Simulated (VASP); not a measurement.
**BaS: elastic constants with PBE**

Crystal: BaS.

```
Ba S
1.0
     0.00000    3.21420    3.21420
     3.21420    0.00000    3.21420
     3.21420    3.21420    0.00000
Ba S
1 1
Direct
  0.50000 0.50000 0.50000
  0.00000 0.00000 0.00000
```

```
Program                   : VASP 6.6.1
Task                      : elastic constants
Functional                : PBE
Potentials or basis       : VASP PAW PBE potentials, release 64 (Ba_sv, S)
Cutoff                    : 600 eV
k mesh                    : 10 × 10 × 10
Occupations               : gaussian, width 0.05 eV
Spin                      : no spin polarisation
Dipole correction         : no
Ions in elastic constants : relaxed
Further INCAR settings    : ALGO = Normal; EDIFF = 1e-08; IBRION = 6; POTIM = 0.015; NSW = 1; ISIF = 3
```

| Item | Value |
| --- | --- |
| Elastic constants C11, C12, C44 | 97, 17, 19 GPa |
| Voigt bulk modulus | 44 GPa |
| Highest phonon frequency at Γ, LO-TO splitting left out | 142 cm⁻¹ |

Phonon frequencies in cm⁻¹ (negative: imaginary):
```
              q point        frequencies
(0.000, 0.000, 0.000)  0 0 0 142 142 142
```

Elastic tensor in Voigt notation (GPa, in the Cartesian axes of the cell as first typed):
```
97 17 17  0  0  0
17 97 17  0  0  0
17 17 97  0  0  0
 0  0  0 19  0  0
 0  0  0  0 19  0
 0  0  0  0  0 19
```

Clamped-ion elastic tensor (GPa):
```
97 17 17  0  0  0
17 97 17  0  0  0
17 17 97  0  0  0
 0  0  0 19  0  0
 0  0  0  0 19  0
 0  0  0  0  0 19
```

Note on the elastic constants: the cell is under a pressure of 0.56 GPa, the mean of the first three numbers on the first "in kB" line of OUTCAR. VASP's IBRION = 6 tables leave the pressure out of the nine constants of the upper-left block (C11, C12, …, C33). This is a convention, and it matters only for a stressed cell: the moduli and the test of stability need the slopes of stress against strain, which include it. So 0.56 GPa was added to those nine, and the others, such as C44, are unchanged.

Wall time 12 min on 1 thread of Intel(R) Xeon(R) 6975P-C (Granite Rapids), on a shared host, peak memory 0.58 GiB.
